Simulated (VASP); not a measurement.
# Al4Pt (P-6m2) in VASP: notebook

Al4Pt is run at these levels: PBE; tasks: single point, relaxation of cell and atoms.

Program: VASP 6.6.1. These are calculated values, not measurements. Logs are shortened: lines on timing, memory, paths and dates and some standing lists are left out, and cuts for length are marked.

### 1 The cell of the first run

It takes space group P-6m2 (No. 187, hexagonal). The conventional cell has a = 4.213 Å, b = 4.213 Å, c = 4.915 Å, α = 90.00°, β = 90.00°, γ = 120.00°. Al (site symmetry 3m) has 8 Al at 2.32 to 2.76 Å and 3 Pt at 2.70 Å within 3.1 Å. Within 3.2 Å of Al (site symmetry -6m2) lie 2 Pt at 2.46 Å and 6 Al at 2.76 Å. Al (site symmetry -6m2) has 3 Pt at 2.43 Å and 6 Al at 2.70 Å within 3.2 Å. Within 3.2 Å of Pt (site symmetry -6m2) lie 11 Al at 2.43 to 2.70 Å.

The cell was generated, and may not be a known phase.

### 2 Single point, PBE

Contents of INCAR:

```
ALGO = Normal ; EDIFF = 1E-6
ENCUT = 520 ; GGA = PE
ISIF = 2 ; ISMEAR = 0
LASPH = T ; LCHARG = T
LELF = T ; LREAL = F
LVHAR = T ; LWAVE = F
NBANDS = 19 ; NELM = 60
PREC = Accurate ; SIGMA = 0.1
```

Contents of KPOINTS:

```
k-points
0
Gamma
  6 6 4
```

Contents of POSCAR:

```
Al4Pt
1.0
    4.2134689100      0.0000000000      0.0000000000
   -2.1067344500      3.6489711100      0.0000000000
    0.0000000000      0.0000000000      4.9151392300
Al Pt
4 1
Direct
    0.3333333300      0.6666666700      0.2640011200
    0.3333333300      0.6666666700      0.7359988800
    0.6666666700      0.3333333300      0.0000000000
    0.0000000000      0.0000000000      0.5000000000
    0.6666666700      0.3333333300      0.5000000000
```

Potentials or basis: VASP PAW PBE potentials, release 64 (Al, Pt).

The run is started by

```console
> cat potpaw_PBE.64/Al/POTCAR potpaw_PBE.64/Pt/POTCAR > POTCAR
> mpirun -np 1 vasp_std > vasp.out
```

OUTCAR:

```text
EDIFF = 1E-6
   ENCUT = 520
   GGA = PE
   ISIF = 2
   ISMEAR = 0
   LASPH = T
   LREAL = F
   NELM = 60
   PREC = Accurate

 ion  position               nearest neighbor table
   1  0.333  0.667  0.264-   2 2.32   2 2.60   5 2.70   4 2.70   5 2.70   4 2.70   4 2.70   5 2.70
                             3 2.76   3 2.76   3 2.76
   2  0.333  0.667  0.736-   1 2.32   1 2.60   5 2.70   4 2.70   5 2.70   4 2.70   4 2.70   5 2.70
                             3 2.76   3 2.76   3 2.76
   3  0.667  0.333  0.000-   5 2.46   5 2.46   1 2.76   2 2.76   1 2.76   2 2.76   1 2.76   2 2.76

   4  0.000  0.000  0.500-   5 2.43   5 2.43   5 2.43   1 2.70   2 2.70   1 2.70   2 2.70   1 2.70
                             2 2.70
   5  0.667  0.333  0.500-   4 2.43   4 2.43   4 2.43   3 2.46   3 2.46   2 2.70   1 2.70   2 2.70
                             1 2.70   1 2.70   2 2.70

  LATTYP: Found a hexagonal cell.
 ALAT       =     4.2134689100
 C/A-ratio  =     1.1665303186

  Lattice vectors:

 A1 = (   4.2134689100,   0.0000000000,   0.0000000000)
 A2 = (  -2.1067344500,   3.6489711100,   0.0000000000)
 A3 = (   0.0000000000,   0.0000000000,   4.9151392300)

Analysis of symmetry for initial positions (statically):
=====================================================================
 Subroutine PRICEL returns:
 Original cell was already a primitive cell.

 Routine SETGRP: Setting up the symmetry group for a
 hexagonal supercell.

 Subroutine GETGRP returns: Found 12 space group operations
 (whereof 12 operations were pure point group operations)
 out of a pool of 24 trial point group operations.

The static configuration has the point symmetry D_3h.

Analysis of symmetry for dynamics (positions and initial velocities):
=====================================================================
 Subroutine PRICEL returns:
 Original cell was already a primitive cell.

 Routine SETGRP: Setting up the symmetry group for a
 hexagonal supercell.

 Subroutine GETGRP returns: Found 12 space group operations
 (whereof 12 operations were pure point group operations)
 out of a pool of 24 trial point group operations.

The dynamic configuration has the point symmetry D_3h.

 Subroutine INISYM returns: Found 12 space group operations
 (whereof 12 operations are pure point group operations),
 and found     1 'primitive' translations

----------------------------------------------------------------------------------------

                                     Primitive cell

  volume of cell :      75.5694

  direct lattice vectors                    reciprocal lattice vectors
     4.213468910  0.000000000  0.000000000     0.237334135  0.137024927  0.000000000
    -2.106734450  3.648971110  0.000000000     0.000000000  0.274049854  0.000000000
     0.000000000  0.000000000  4.915139230     0.000000000  0.000000000  0.203453036

  length of vectors
     4.213468910  4.213468904  4.915139230     0.274049854  0.274049854  0.203453036

  position of ions in fractional coordinates (direct lattice)
     0.333333330  0.666666670  0.264001120
     0.333333330  0.666666670  0.735998880
     0.666666670  0.333333330  0.000000000
     0.000000000  0.000000000  0.500000000
     0.666666670  0.333333330  0.500000000

  ion indices of the primitive-cell ions
   primitive index   ion index
                 1           1
                 2           2
                 3           3
                 4           4
                 5           5

----------------------------------------------------------------------------------------

 KPOINTS: k-points

Automatic generation of k-mesh.
 Grid dimensions read from file:
 generate k-points for:    6    6    4

 Generating k-lattice:

  Cartesian coordinates                     Fractional coordinates (reciprocal lattice)
     0.039555689  0.022837488  0.000000000     0.166666667  0.000000000  0.000000000
     0.000000000  0.045674976  0.000000000     0.000000000  0.166666667  0.000000000
     0.000000000  0.000000000  0.050863259     0.000000000  0.000000000  0.250000000

  Length of vectors
     0.045674976  0.045674976  0.050863259

  Shift w.r.t. Gamma in fractional coordinates (k-lattice)
     0.000000000  0.000000000  0.000000000

 Subroutine IBZKPT returns following result:
 ===========================================

 Found     21 irreducible k-points:

 Following reciprocal coordinates:
            Coordinates               Weight
  0.000000  0.000000  0.000000      1.000000
  0.166667  0.000000  0.000000      6.000000
  0.333333 -0.000000  0.000000      6.000000
  0.500000 -0.000000  0.000000      3.000000
  0.166667  0.166667  0.000000      6.000000
  0.333333  0.166667  0.000000     12.000000
[... 13 lines left out ...]
  0.333333  0.166667  0.500000     12.000000
  0.333333  0.333333  0.500000      2.000000
   k-points           NKPTS =     21   k-points in BZ     NKDIM =     21   number of bands    NBANDS=     19
   number of dos      NEDOS =    301   number of ions     NIONS =      5
   total plane-waves  NPLWV =  40960
   dimension x,y,z NGX =    32 NGY =   32 NGZ =   40
   dimension x,y,z NGXF=    64 NGYF=   64 NGZF=   80
   ions per type =               4   1
   NGX,Y,Z   is equivalent  to a cutoff of  12.63, 12.63, 13.53 a.u.
   NGXF,Y,Z  is equivalent  to a cutoff of  25.25, 25.25, 27.06 a.u.
 SYSTEM =  unknown system
   PREC   = accura    normal or accurate (medium, high low for compatibility)
   ISTART =      0    job   : 0-new  1-cont  2-samecut
   ICHARG =      2    charge: 1-file 2-atom 10-const
   ISPIN  =      1    spin polarized calculation?
   LNONCOLLINEAR =      F non collinear calculations
   LSORBIT =      F    spin-orbit coupling
   LASPH  =      T    aspherical Exc in radial PAW
   ENCUT  =  520.0 eV  38.22 Ry    6.18 a.u.   7.83  7.83  9.14*2*pi/ulx,y,z
   NELM   =     60;   NELMIN=  2; NELMDL= -5     # of ELM steps
   EDIFF  = 0.1E-05   stopping-criterion for ELM
   LREAL  =      F    real-space projection
   EDIFFG = 0.1E-04   stopping-criterion for IOM
   NSW    =      0    number of steps for IOM
   IBRION =     -1    ionic relax: 0-MD 1-quasi-New 2-CG
   NFREE  =      0    steps in history (QN), initial steepest desc. (CG)
   ISIF   =      2    stress and relaxation
   ISYM   =      2    0-nonsym 1-usesym 2-fastsym
   POTIM  = 0.5000    time-step for ionic-motion
   TEBEG  =    0.0;   TEEND  =   0.0 temperature during run
   PSTRESS=    0.0 pullay stress
   NELECT =      22.0000    total number of electrons
   NUPDOWN=      -1.0000    fix difference up-down
   EMIN   =  10.00;   EMAX   =-10.00  energy-range for DOS
   EFERMI =   0.00;   METHOD = LEGACY
   ISMEAR =     0;   SIGMA  =   0.10  broadening in eV -4-tet -1-fermi 0-gaus
   EFERMI_NEDOS =   21; number of points for ismear=-14 and -15
   IALGO  =     38    algorithm
   IMIX   =      4    mixing-type and parameters
     AMIX     =   0.40;   BMIX     =  1.00
     AMIX_MAG =   1.60;   BMIX_MAG =  1.00
  volume/ion in A,a.u.               =      15.11       101.99
  Fermi-wavevector in a.u.,A,eV,Ry     =   1.085010  2.050371 16.017411  1.177247
  Thomas-Fermi vector in A             =   2.221113
   LORBIT       =      0    0 simple, 1 ext, 2 COOP (PROOUT), +10 PAW based schemes
   GGA     = PE    functional components
   LHFCALC =     F    Hartree Fock is set to
   AEXX    =    0.0000 exact exchange contribution
   IVDW    =     0    specifies the selected vdW correction
   LEPSILON=     F    determine dielectric tensor
   LRPA    =     F    only Hartree local field effects (RPA)
 non-spin polarized calculation
 Gauss-broadening in eV      SIGMA  =   0.10
  energy-cutoff  :      520.00
  volume of cell :       75.57
 maximum number of plane-waves:      2054
 NGX is ok and might be reduce to    32

 number of electron      21.9999999 magnetization

 Free energy of the ion-electron system (eV)
  ---------------------------------------------------
  ext. energy  EPLUGINS =         0.00000000
  ---------------------------------------------------
  free energy    TOTEN  =       -21.58180944 eV

  energy without entropy =      -21.57947978  energy(sigma->0) =      -21.58064461

 E-fermi :  10.2229     XC(G=0): -10.9762

 val. band max:       10.2095415664   @ k =   0.5000  -0.0000   0.0000
 cond. band min:      10.3389905177   @ k =   0.1667   0.0000   0.5000
 fundamental gap:      0.1294489513
 Fermi energy:        10.2229468382

 k-point     1 :       0.0000    0.0000    0.0000
  band No.  band energies     occupation
      1      -2.5343      2.00000
      2       1.9364      2.00000
      3       3.0242      2.00000
      4       3.0242      2.00000
      5       4.4026      2.00000
      6       4.4522      2.00000
[... 11 lines left out ...]
     18      14.0345      0.00000
     19      14.6620      0.00000

 k-point     2 :       0.1667    0.0000    0.0000
  band No.  band energies     occupation
      1      -2.1973      2.00000
      2       2.1034      2.00000
      3       2.7223      2.00000
      4       3.2450      2.00000
      5       3.8131      2.00000
      6       4.3970      2.00000
[... 11 lines left out ...]
     18      14.0229      0.00000
     19      14.4281      0.00000

 k-point     3 :       0.3333   -0.0000    0.0000
  band No.  band energies     occupation
      1      -1.2379      2.00000
      2       1.8870      2.00000
      3       2.4436      2.00000
      4       3.4652      2.00000
      5       3.8485      2.00000
      6       4.2910      2.00000
[... 11 lines left out ...]
     18      14.8501      0.00000
     19      15.2445      0.00000

 k-point     4 :       0.5000   -0.0000    0.0000
  band No.  band energies     occupation
      1      -0.1814      2.00000
      2       0.8579      2.00000
      3       2.4809      2.00000
      4       3.3552      2.00000
      5       4.1725      2.00000
      6       4.2400      2.00000
[... 341 lines left out ...]
     18      16.4183      0.00000
     19      16.4193      0.00000

 k-point    20 :       0.3333    0.1667    0.5000
  band No.  band energies     occupation
      1       0.3720      2.00000
      2       1.8766      2.00000
      3       1.9037      2.00000
      4       3.3034      2.00000
      5       3.4203      2.00000
      6       3.8214      2.00000
[... 11 lines left out ...]
     18      16.5121      0.00000
     19      16.5470      0.00000

 k-point    21 :       0.3333    0.3333    0.5000
  band No.  band energies     occupation
      1       1.1700      2.00000
      2       2.1497      2.00000
      3       2.2227      2.00000
      4       2.3049      2.00000
      5       3.0788      2.00000
      6       3.6605      2.00000
[... 11 lines left out ...]
     18      15.9743      0.00000
     19      16.0264      0.00000

------------------------ aborting loop because EDIFF is reached ----------------------------------------

  FORCE on cell =-STRESS in cart. coord.  units (eV):
  Direction    XX          YY          ZZ          XY          YZ          ZX
  --------------------------------------------------------------------------------------
  -------------------------------------------------------------------------------------
  Total        9.2414585      9.2414585     10.9826629      0.0000000     -0.0000000     -0.0000000
  in kB      195.9318586    195.9318581    232.8478287      0.0000003     -0.0000000     -0.0000000
  external PRESSURE =     208.2371818 kB  Pullay stress =       0.0000000 kB

 VOLUME and BASIS-vectors are now :
 -----------------------------------------------------------------------------
  energy-cutoff  :      520.00
  volume of cell :       75.57
      direct lattice vectors                 reciprocal lattice vectors
     4.213468910  0.000000000  0.000000000     0.237334135  0.137024927  0.000000000
    -2.106734450  3.648971110  0.000000000     0.000000000  0.274049854  0.000000000
     0.000000000  0.000000000  4.915139230     0.000000000  0.000000000  0.203453036

 POSITION                                       TOTAL-FORCE (eV/Angst)
 -----------------------------------------------------------------------------------
     -0.00000      2.43265      1.29760         0.000000     -0.000000     -3.170998
     -0.00000      2.43265      3.61754         0.000000     -0.000000      3.170998
      2.10673      1.21632      0.00000         0.000000      0.000000      0.000000
      0.00000      0.00000      2.45757         0.000000      0.000000      0.000000
      2.10673      1.21632      2.45757        -0.000000      0.000000      0.000000
 -----------------------------------------------------------------------------------
    total drift:                               -0.000009      0.000005     -0.000000

  FREE ENERGIE OF THE ION-ELECTRON SYSTEM (eV)
  ---------------------------------------------------
  free  energy   TOTEN  =       -21.5818094374 eV

  energy  without entropy=      -21.5794797817  energy(sigma->0) =      -21.58064461
```

Run time: 28 s. Hardware: 1 thread of Intel Xeon Platinum 8375C at 2.90GHz (Ice Lake), shared host; peak memory 0.2 GiB.

What came out:

```yaml
Free_energy: -21.5818 eV
Pressure: 20.8 GPa
Largest_force: 3.171 eV/Å
Band_gap_on_the_k_mesh: zero (bands 11 and 12 overlap by 0.78 eV)
```

Forces on the atoms (eV/Å):
```
Al   0.000  0.000 -3.171
Al   0.000  0.000  3.171
Al   0.000  0.000  0.000
Al   0.000  0.000  0.000
Pt   0.000  0.000  0.000
```

Stress tensor (GPa, compression positive):
```
19.59  0.00  0.00
 0.00 19.59  0.00
 0.00  0.00 23.28
```

Levels at points of the mesh, in eV from the Fermi level:
| k point | band 7 | band 8 | band 9 | band 10 | band 11 | band 12 | band 13 | band 14 | band 15 | band 16 |
| --- | --- | --- | --- | --- | --- | --- | --- | --- | --- | --- |
| (0.00, 0.00, 0.00) | -5.77 | -3.79 | -1.66 | -1.66 | -0.55 | 1.16 | 1.16 | 2.64 | 3.64 | 3.64 |
| (0.50, 0.00, 0.00) | -5.83 | -4.46 | -4.13 | -3.40 | -1.12 | -0.01 | 0.22 | 1.09 | 2.48 | 4.05 |
| (0.00, 0.00, 0.50) | -5.97 | -0.25 | -0.25 | -0.11 | 0.30 | 0.36 | 0.36 | 1.53 | 2.28 | 2.28 |
| (0.50, 0.00, 0.50) | -6.01 | -5.82 | -3.80 | -3.69 | -0.62 | -0.28 | 0.77 | 3.33 | 4.19 | 5.29 |

Caveat: the cell stands under pressure; spin-orbit coupling is left out, which moves the levels of the heavy elements; forces of over 1 eV/Å act on the atoms, so gaps and moduli don't describe the material at rest.

### 3 Single point, PBE

This run uses another cell than the first one, of 17.33 Å³/atom.

Contents of INCAR:

```
ALGO = Normal
EDIFF = 1E-6
ENCUT = 520
GGA = PE
ISIF = 2
ISMEAR = 0
LASPH = True
LCHARG = False
LREAL = False
LWAVE = False
NBANDS = 19
NELM = 100
PREC = Accurate
SIGMA = 0.1
```

KPOINTS is that of step 2.

Contents of POSCAR:

```
Al4Pt
1.0
    4.3112476024     -0.0000000030      0.0000000000
   -2.1556237986      3.7336499472      0.0000000000
    0.0000000000      0.0000000000      5.3840886673
Al Pt
4 1
Direct
    0.3333333333      0.6666666667      0.2361503377
    0.3333333333      0.6666666667      0.7638496623
    0.6666666667      0.3333333333      0.0000000000
    0.0000000000      0.0000000000      0.5000000000
    0.6666666667      0.3333333333      0.5000000000
```

Potentials or basis: VASP PAW PBE potentials, release 64 (Al, Pt).

The run is started by

```console
> cat potpaw_PBE.64/Al/POTCAR potpaw_PBE.64/Pt/POTCAR > POTCAR
> mpirun -np 1 vasp_std > vasp.out
```

It took 28 s on 1 thread of Intel Xeon Platinum 8375C at 2.90GHz (Ice Lake), shared host; peak memory 0.2 GiB.

Results (log left out):

- Free energy: -22.5627 eV
- Pressure: 0.0 GPa
- Largest force: 0.024 eV/Å
- Band gap on the k mesh: zero (bands 11 and 12 overlap by 1.44 eV)

Forces on the atoms (eV/Å):
```
Al   0.000  0.000  0.024
Al   0.000  0.000 -0.024
Al   0.000  0.000  0.000
Al   0.000  0.000  0.000
Pt   0.000  0.000  0.000
```

Stress tensor (GPa, compression positive):
```
-0.03  0.00  0.00
 0.00 -0.03  0.00
 0.00  0.00  0.15
```

Levels at points of the mesh, in eV from the Fermi level:
```
           k point  band 7  band 8  band 9  band 10  band 11  band 12  band 13  band 14  band 15  band 16
(0.00, 0.00, 0.00)   -4.63   -3.54   -0.98    -0.98     0.19     1.53     1.53     2.42     3.50     3.50
(0.50, 0.00, 0.00)   -4.75   -4.02   -3.41    -3.17    -1.30    -0.10     0.13     1.14     2.27     3.58
(0.00, 0.00, 0.50)   -4.78   -0.39    0.31     0.31     0.64     0.64     0.71     1.14     2.48     2.48
(0.50, 0.00, 0.50)   -4.83   -4.75   -3.58    -2.55    -0.47    -0.31     1.13     2.84     2.89     4.06
```

Caveat: spin-orbit coupling is left out, which moves the levels of the heavy elements.

[end of part 1 of 2]

The gap in the log of VASP goes by the Fermi energy; the results here count the filled bands.